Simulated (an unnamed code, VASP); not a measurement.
PtSeO in VASP and in the unnamed code

File INCAR:

```
SYSTEM = PtSeO
  PREC = Accurate
  ENCUT = 520
  EDIFF = 1E-7
  ISMEAR = -1
  SIGMA = 0.02
  LREAL = .False.
  LASPH = .True.
  NELM = 60
  ALGO = Normal
  ISIF = 2
  LWAVE = .False.
  LCHARG = .False.
  LDIPOL = .True.
  IDIPOL = 3
  DIPOL = 0.5 0.5 0.307
  GGA = PE
  NBANDS = 18
```

KPOINTS

```
regular mesh
0
Gamma
  12 12 1
  0 0 0
```

POSCAR

```
PtSeO
1.0
    3.4379106361      0.0000000000      0.0000000000
   -1.7189553180      2.9773179468      0.0000000000
    0.0000000000      0.0000000000     29.2963762120
Pt O Se
1 1 1
Direct
    0.0000000000      0.0000000000      0.3114578408
    0.3333333333      0.6666666667      0.3434677103
    0.6666666667      0.3333333333      0.2666901398
```

Input for the unnamed code:

```yaml
crystal:
  lattice:
    - [3.4379106361, 0.0, 0.0]
    - [-1.718955318, 2.9773179468, 0.0]
    - [0.0, 0.0, 29.296376212]
  atoms:
    - { symbol: Pt, position: [0.0, 0.0, 0.3114578408] }
    - { symbol: O, position: [0.3333333333, 0.6666666667, 0.3434677103] }
    - { symbol: Se, position: [0.6666666667, 0.3333333333, 0.2666901398] }
  periodic: [true, true, false]
kpoints:
  mp_grid: { grid: [12, 12, 1] }
  band_path:
    path:
      - [0.0, 0.0, 0.0]
      - [0.5, 0.0, 0.0]
      - [0.3333333333, 0.3333333333, 0.0]
      - [-0.135417, 0.265625, 0.0]
    npoints: 1
hamiltonian:
  xc: pbe
scf:
  occupations: { method: fermi_dirac, width: 0.02 }
  n_extra_bands: 4
output:
  forces: true
  stress: true
  eigenvalues: true
```

Alike in both runs: task single point; functional PBE; k mesh 12 × 12 × 1; occupations fermi-dirac, width 0.02 eV; no spin polarisation.

```csv
,VASP,unnamed code
version,VASP 6.6.1,unnamed code
potentials or method,"VASP PAW PBE potentials, release 64 (Pt, O, Se)","plane waves, PAW"
plane-wave cutoff (eV),520,420
valence electrons in the cell,22,40
```

The unnamed code gave:

- gap on the k mesh at the Fermi level (eV): 0.82
- rms of the force components (eV/Å): 0.142

Problem. What did VASP give for the same quantities?

Solution. gap on the k mesh at the Fermi level (eV): 0.81; rms of the force components (eV/Å): 0.147.

Atom by atom the forces differ by 0.008 eV/Å (rms over components). VASP's potentials hold 22 valence electrons a cell and the unnamed code's 40, so a difference there can come from the potentials and not from the codes.

Spin-orbit coupling is off throughout.

Time and hardware:

|  | VASP | unnamed code |
| --- | --- | --- |
| wall time | not given | 8.4 s |
| run on | 1 core | 4 threads |
| processor | Intel Xeon 8259CL | Arm Neoverse N1 |
| launch command | `mpirun -np 1 vasp_std > vasp.out` | `dft run input.yaml --threads 4 --pin off --max-ram 5529MiB --backend cpu --events-out ev --progress --plain --runs-dir out` |

Each time is that of a single run on a shared host, so it is rough. A run may also have computed things that aren't shown. The unnamed code was a development build.
